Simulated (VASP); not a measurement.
Write the native input for VASP 6.6.1 that does the following.

```yaml
Task: electric field gradients
Functional: PBE
Potentials_or_basis: VASP PAW PBE potentials, release 64 (Fe)
Cutoff: 520 eV
k_mesh: 18 × 18 × 18
Occupations: fermi-dirac, width 0.03 eV
Spin: collinear spin, ferromagnetic start
Starting_moments: "[3.0] μB"
Dipole_correction: no
Further_INCAR_settings: ALGO = Normal; EDIFF = 1e-08; NBANDS = 14
```

The structure of Fe lies in POSCAR:

```
Fe
1.0
   -1.4146054568      1.4146054568      1.4146054568
    1.4146054568     -1.4146054568      1.4146054568
    1.4146054568      1.4146054568     -1.4146054568
Fe
1
Direct
    0.0000000000      0.0000000000      0.0000000000
```

The input as run:

INCAR

```
ALGO = Normal ; EDIFF = 1E-8
ENCUT = 520 ; GGA = PE
GGA_COMPAT = F ; ISIF = 2
ISMEAR = -1 ; ISPIN = 2
LASPH = T ; LCHARG = F
LEFG = T ; LMAXMIX = 4
LORBIT = 11 ; LREAL = F
LWAVE = F ; MAGMOM = 3
NBANDS = 14 ; NELM = 200
PREC = Accurate ; SIGMA = 0.03
```

KPOINTS

```
k-points
0
Gamma
  18 18 18
```

Potentials or basis: VASP PAW PBE potentials, release 64 (Fe).

Command:

```bash
$ cat potpaw_PBE.64/Fe/POTCAR > POTCAR
$ mpirun -np 1 vasp_std > vasp.out
```

Results of the run:

The pressure is 0.1 GPa and the net moment is 2.17 μB per cell. The site moments are Fe +2.17 μB, the largest electric field gradient by atom is under 0.05 V/Å² on every atom and the valence electrons inside the program's atomic spheres are Fe 7.28.

Wall time 56 s on 1 thread of Intel(R) Xeon(R) Processor (Emerald Rapids), on a shared host, peak memory 0.16 GiB.
